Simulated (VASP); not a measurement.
Here is a VASP 6.6.1 calculation.

File INCAR:

```
SYSTEM = NaZr
PREC = Accurate
ENCUT = 520
EDIFF = 1E-6
ISMEAR = 0
SIGMA = 0.1
LREAL = .FALSE.
LASPH = .TRUE.
NELM = 150
ALGO = Fast
ISIF = 2
LWAVE = .FALSE.
LCHARG = .FALSE.
ISPIN = 2
MAGMOM = 0 1
LORBIT = 11
LMAXMIX = 4
GGA = PE
NBANDS = 20
```

KPOINTS

```
regular mesh
0
G
  6 6 6
  0 0 0
```

POSCAR

```
NaZr
1.0
    3.6628966707      0.0000000000      0.0000000000
    0.0000000000      3.6628966707      0.0000000000
    0.0000000000      0.0000000000      3.6628966707
Na Zr
1 1
Direct
    0.5000000000      0.5000000000      0.5000000000
    0.0000000000      0.0000000000      0.0000000000
```

Potentials or basis: VASP PAW PBE potentials, release 64 (Na_pv, Zr_sv).

Launch:

```sh
$ cat potpaw_PBE.64/Na_pv/POTCAR potpaw_PBE.64/Zr_sv/POTCAR > POTCAR
$ mpirun -np 1 vasp_std > vasp.out
```

Task: What does it give for the net moment?

Result: 0.00 μB per cell.

Task: What does it give for the pressure?

Result: -0.3 GPa.

Run time: the PBE single point behind this (2 atoms in its input) took 53 s on one MPI rank of Intel Xeon Platinum 8259CL (Skylake/Cascade Lake). The host was shared with other jobs, which can slow a run.
